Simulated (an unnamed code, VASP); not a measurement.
**One calculation of AlN2, two programs**

```
Al N
1.0
    -2.14692    2.14692    2.63998
     2.14692   -2.14692    2.63998
     2.14692    2.14692   -2.63998
Al N
2 4
Direct
  0.25000 0.25000 0.00000
  0.75000 0.75000 0.00000
  0.60901 0.10901 0.71802
  0.10901 0.39099 0.50000
  0.39099 0.89099 0.28198
  0.89099 0.60901 0.50000
```

Alike in both runs: functional PBE; k mesh 12 × 12 × 12; occupations gaussian, width 0.1 eV; no spin polarisation.

The unnamed code relaxed the structure, and its values are those at the end. VASP's run is a single point on that final structure, the one shown.

```csv
,VASP,unnamed code
version,VASP 6.6.1,unnamed code
potentials or method,"VASP PAW PBE potentials, release 64 (Al, N)","scalar-relativistic, plane waves, PAW"
plane-wave cutoff (eV),520,420
valence electrons in the cell,26,26
```

VASP gave:

* gap on the k mesh at the Fermi level (eV): none
* pressure (GPa): 0.0
* rms of the force components (eV/Å): 0.051

Question: What did the unnamed code give for the same quantities?

Answer: gap on the k mesh at the Fermi level (eV): none; pressure (GPa): 0.0; rms of the force components (eV/Å): 0.000.

A gap of «none» marks a metal or a gap that the smearing closes. The functional is the same, so the differences come from potentials, cutoffs and numerics.

How long it took:

- unnamed code: 59 s of wall time on 1 thread of an Arm Neoverse V2, started by `dft run input.yaml --threads 1 --pin off --max-ram 2560MiB --backend cpu --events-out ev --progress --plain --runs-dir out`.

Each time is that of a single run on a host shared with other jobs, which can slow it. The unnamed code's time covers its whole relaxation, of 8 steps. The unnamed code was a development build.
